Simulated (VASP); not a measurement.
A run of VASP 6.6.1:

File INCAR:

```
PREC = Accurate ; ENCUT = 520
EDIFF = 1E-6 ; ISMEAR = -1
SIGMA = 0.08 ; LREAL = F
LASPH = T ; NELM = 80
ALGO = Normal ; ISIF = 2
LWAVE = F ; LCHARG = T
LDIPOL = T ; IDIPOL = 3
DIPOL = 0.5 0.5 0.500 ; GGA = PE
LELF = T ; LVHAR = T
LVACPOTAV = T ; NBANDS = 26
```

File KPOINTS:

```
Automatic mesh
0
Gamma
  9 9 1
```

File POSCAR:

```
Nb
1.0
    4.6833292383      0.0000000000      0.0000000000
   -2.3416646191      4.0558820946      0.0000000000
    0.0000000000      0.0000000000     17.9120000000
Nb
3
Direct
    0.1666666667      0.3333333333      0.4718290139
    0.5000000000      1.0000000000      0.4999999986
    0.8333333333      0.6666666667      0.5281709873
```

Potentials or basis: VASP PAW PBE potentials, release 64 (Nb_sv).

Run with:

```bash
$ cat potpaw_PBE.64/Nb_sv/POTCAR > POTCAR
$ mpirun -np 1 vasp_std > vasp.out
```

Hardware: 1 thread of Intel(R) Xeon(R) 6975P-C (Granite Rapids) (shared host).

Task: Estimate the wall time of this run.

Result: Wall time 110 s on 1 thread of Intel(R) Xeon(R) 6975P-C (Granite Rapids), with other jobs on the host, peak memory 0.45 GiB. Counts: scf iterations 23, k points 12.
